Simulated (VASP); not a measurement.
The system is HfO2.

```
CELL_PARAMETERS angstrom
3.55802 0.00000 0.00000
0.00000 3.55802 0.00000
0.00000 0.00000 5.17186
ATOMIC_POSITIONS crystal
Hf 0.50000 0.50000 0.50000
Hf 0.00000 0.00000 0.00000
O 0.00000 0.50000 0.69721
O 0.50000 0.00000 0.80279
O 0.50000 0.00000 0.30279
O 0.00000 0.50000 0.19721
```

- Program: VASP 6.6.1
- Task: relaxation of cell and atoms
- Functional: PBE
- Potentials or basis: VASP PAW PBE potentials, release 64 (Hf_pv, O)
- Cutoff: 600 eV
- k mesh: 6 × 6 × 4
- Occupations: fermi-dirac, width 0.02 eV
- Spin: no spin polarisation

At the start: pressure 6.3 GPa; volume 10.91 Å³/atom.

Task: How do energy, volume and symmetry change on relaxing?

Result: Over 13 steps the energy falls by 5.3 meV/atom and the volume is 11.21 Å³/atom (+2.7 %); space group P4_2/nmc (No. 137, to 0.1 Å) before and after.

The path:
```tsv
step	energy change (eV)	largest force (eV/Å)	pressure (GPa)	volume (Å³)
1	0.0000	0.0978	6.26	65.47
2	0.0416	0.2384	-8.52	69.60
3	-0.0305	0.0430	-0.09	67.06
4	-0.0305	0.0402	0.11	67.03
5	-0.0309	0.0367	0.10	67.06
6	-0.0314	0.0249	0.09	67.15
7	-0.0309	0.0017	0.07	67.35
8	-0.0315	0.0191	0.08	67.20
9	-0.0317	0.0093	-0.05	67.27
10	-0.0318	0.0020	-0.15	67.31
11	-0.0318	0.0042	-0.12	67.30
12	-0.0318	0.0036	0.08	67.25
13	-0.0318	0.0000	0.00	67.27
```

Final structure:
```
CELL_PARAMETERS angstrom
3.58780 0.00000 0.00000
0.00000 3.58780 0.00000
0.00000 0.00000 5.22577
ATOMIC_POSITIONS crystal
Hf 0.50000 0.50000 0.50000
Hf 0.00000 0.00000 0.00000
O 0.00000 0.50000 0.69506
O 0.50000 0.00000 0.80494
O 0.50000 0.00000 0.30494
O 0.00000 0.50000 0.19506
```

The PBE cell relaxation behind this (6 atoms in its input) took 13 min of wall time on one MPI rank of AMD EPYC 7R43 (Zen 3). The command was `mpirun -np 1 vasp_std > vasp.out`. The host was shared, so the time is rough.
